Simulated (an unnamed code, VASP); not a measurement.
# Fe: VASP beside the unnamed code

File INCAR:

```
PREC     = Accurate       # precision mode
ENCUT    = 690            # plane-wave cutoff, eV
EDIFF    = 1E-6           # SCF threshold, eV
ISMEAR   = -1             # smearing method
SIGMA    = 0.15           # smearing width, eV
LREAL    = False          # projectors in reciprocal space
LASPH    = True           # aspherical terms in the spheres
NELM     = 200            # most SCF steps
ALGO     = Normal         # electronic algorithm
ISIF     = 2              # what is computed and relaxed
LWAVE    = False          # write WAVECAR
LCHARG   = False          # write CHGCAR
ISPIN    = 2              # spin polarisation
MAGMOM   = 2.4            # initial moments
LORBIT   = 11             # projections on sites
LMAXMIX  = 4              # l up to which the mixer works
GGA      = PE             # functional
IVDW     = 13             # dispersion correction
NBANDS   = 18             # bands
GGA_COMPAT= False
```

The input KPOINTS:

```
regular mesh
0
Gamma
  11 11 11
```

Contents of POSCAR:

```
Fe
1.0
   -0.0257250000      1.7150000000      1.7150000000
    1.7150000000     -0.0257250000      1.7150000000
    1.6892750000      1.6892750000      0.0000000000
Fe
1
Direct
    0.0000000000      0.0000000000      0.0000000000
```

Input for the unnamed code:

```yaml
crystal:
  lattice:
    - [-0.025725, 1.715, 1.715]
    - [1.715, -0.025725, 1.715]
    - [1.689275, 1.689275, 0.0]
  atoms:
    - { symbol: Fe, position: [0.0, 0.0, 0.0], spin: 2.4 }
basis:
  ecutwfc: 520.0
kpoints:
  mp_grid:
    grid: [11, 11, 11]
hamiltonian:
  xc: pbe
  dispersion: d4
magnetization:
  spin_polarized: true
scf:
  occupations:
    method: fermi_dirac
    width: 0.15
output:
  stress: true
```

Alike in both runs: task single point; functional PBE; dispersion D4; k mesh 11 × 11 × 11; occupations fermi-dirac, width 0.15 eV; collinear spin.

|  | VASP | unnamed code |
| --- | --- | --- |
| version | VASP 6.6.1 | unnamed code |
| potentials or method | VASP PAW PBE potentials, release 64 (Fe_sv), cutoff 690 eV | plane waves, PAW |
| valence electrons in the cell | 16 | 16 |

|  | VASP | unnamed code | unnamed code less VASP |
| --- | --- | --- | --- |
| pressure (GPa) | 1.7 | 3.2 | +1.56 |
| traceless stress, the component that is largest in VASP (GPa) | 7.00 | 7.05 | +0.044 |
| net moment per atom (μB) | 0.58 | 0.55 | -0.028 |
| size of the moment on the site where the two differ most (μB) | 0.57 | 0.55 | -0.018 |

Site moments also hang on the region over which each program counts them.
